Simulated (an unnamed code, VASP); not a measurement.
## Two plane-wave programs on Mo2Pt

```
Mo Pt
1.0
     4.39819    0.00000    0.00000
    -2.19909    3.80894    0.00000
     0.00000    0.00000    7.54088
Mo Pt
4 2
Direct
  0.33333 0.66667 0.07570
  0.33333 0.66667 0.42430
  0.66667 0.33333 0.92430
  0.66667 0.33333 0.57570
  0.00000 0.00000 0.00000
  0.00000 0.00000 0.50000
```

Alike in both runs: task relaxation of cell and atoms; functional PBE; k mesh 6 × 6 × 2; occupations gaussian, width 0.1 eV; no spin polarisation.

|  | VASP | unnamed code |
| --- | --- | --- |
| version | VASP 6.6.1 | unnamed code |
| potentials or method | VASP PAW PBE potentials, release 64 (Mo_sv, Pt), cutoff 600 eV | scalar-relativistic, plane waves, PAW |
| valence electrons in the cell | 76 | 92 |

VASP gave:

- gap on the k mesh at the Fermi level, each at its own relaxed structure (eV): none
- relaxed volume (Å³/atom): 17.59
- relaxed cell length with the largest relative difference (Å): 4.728

Question: Which values does the unnamed code return?

Answer: gap on the k mesh at the Fermi level, each at its own relaxed structure (eV): none; relaxed volume (Å³/atom): 17.72; relaxed cell length with the largest relative difference (Å): 4.743.

A gap of «none» marks a metal or a gap that the smearing closes. VASP's potentials hold 76 valence electrons a cell and the unnamed code's 92, so a difference there can come from the potentials and not from the codes.

The k mesh is coarse, so the values compare programs but aren't converged. Spin-orbit coupling is off throughout. Noted on VASP's run: the volume moved by over 15 %.

Run times:

|  | VASP | unnamed code |
| --- | --- | --- |
| wall time | not given | 124 s |
| run on | 1 core | 1 thread |
| processor | Intel Xeon Platinum 8259CL (Skylake/Cascade Lake) | Intel Xeon at 2.5 GHz (Skylake/Cascade Lake) |
| launch command | `mpirun -np 1 vasp_std > vasp.out` | `dft run input.yaml --threads 1 --pin off --max-ram 2560MiB --backend cpu --events-out ev --progress --plain --runs-dir out` |

Each time is that of a single run on a host shared with other jobs, which can slow it. The unnamed code's time covers its whole relaxation, of 11 steps. The unnamed code was a development build.
